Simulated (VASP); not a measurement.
Set up this calculation in VASP 6.6.1, as the native input.

```
Task                   : single point
Functional             : PBE
Dispersion             : D3(BJ)
Potentials or basis    : VASP PAW PBE potentials, release 64 (H, F)
Cutoff                 : 520 eV
k mesh                 : 1 × 1 × 1
Occupations            : fermi-dirac, width 0.05 eV
Spin                   : no spin polarisation
Dipole correction      : no
Further INCAR settings : ALGO = Normal; EDIFF = 1e-06; NBANDS = 48
```

The structure of H3F lies in POSCAR:

```
H3F
1.0
    7.5031100000      0.0000000000      0.0000000000
    0.0000000000      7.5031100000      0.0000000000
    0.0000000000      0.0000000000      7.5031100000
H F
18 6
Direct
    1.1174566280      1.2478292335     -0.0572162743
    1.2055800861      1.2339016754     -0.0354652937
    0.6221820019      0.4092702893      0.5775605049
    0.5640727645      0.4784282784      0.5262884324
    0.5613538919      0.2171099717      0.6675631838
    0.6465718882      0.1728216699      0.6553815684
    0.6141186788      0.7979891005      0.5736021463
    0.6239279445      0.7970561540      0.4835328284
   -0.1934131314      0.6099204197      0.7195949413
   -0.1471789698      0.5754014002      0.8093977031
    0.5010722221      0.5928608270      0.2637839509
    0.5424417342      0.5339919047      0.1775130579
    0.7353084254      0.0257093392      0.9907758250
    0.2869343512      0.9097427600      0.5063500335
   -0.0733162649      0.2258929964      0.6757864406
    0.5239027550      0.0806598864      0.2549742707
    0.4876644485      0.7278848371      0.0155402227
    0.2846952797      0.6628717958      0.7857541739
    0.7445979067      0.1449398983      1.0299995602
    0.2105660186      0.8308687997      0.5514646593
   -0.0578959925      0.1914805994      0.5691773145
    0.4355660519     -0.0097159711      0.2457381006
    0.5851840104      0.7995617817     -0.0272553648
    0.3232392968      0.5888491572      0.8729979968
```

The input as run:

INCAR

```
SYSTEM = H3F
PREC = Accurate
ENCUT = 520
EDIFF = 1E-6
ISMEAR = -1
SIGMA = 0.05
LREAL = .FALSE.
LASPH = .TRUE.
NELM = 120
ALGO = Normal
ISIF = 2
LWAVE = .FALSE.
LCHARG = .FALSE.
GGA = PE
IVDW = 12
NBANDS = 48
GGA_COMPAT = .FALSE.
```

KPOINTS

```
Automatic mesh
0
G
  1 1 1
  0 0 0
```

Potentials or basis: VASP PAW PBE potentials, release 64 (H, F).

Command:

```console
$ cat potpaw_PBE.64/H/POTCAR potpaw_PBE.64/F/POTCAR > POTCAR
$ mpirun -np 1 vasp_gam > vasp.out
```

Results of the run:

* Pressure: 1.4 GPa
* Largest force: 7.445 eV/Å
* Dispersion energy per atom: -0.016 eV

Caveat: the k points lie up to 0.84 Å⁻¹ apart, too coarse for converged energies, forces and pressures; the atoms stand as in a frame of molecular dynamics.

Run time: 58 s on 1 thread of Intel Xeon 8481C, on a shared host, peak memory 0.39 GiB.
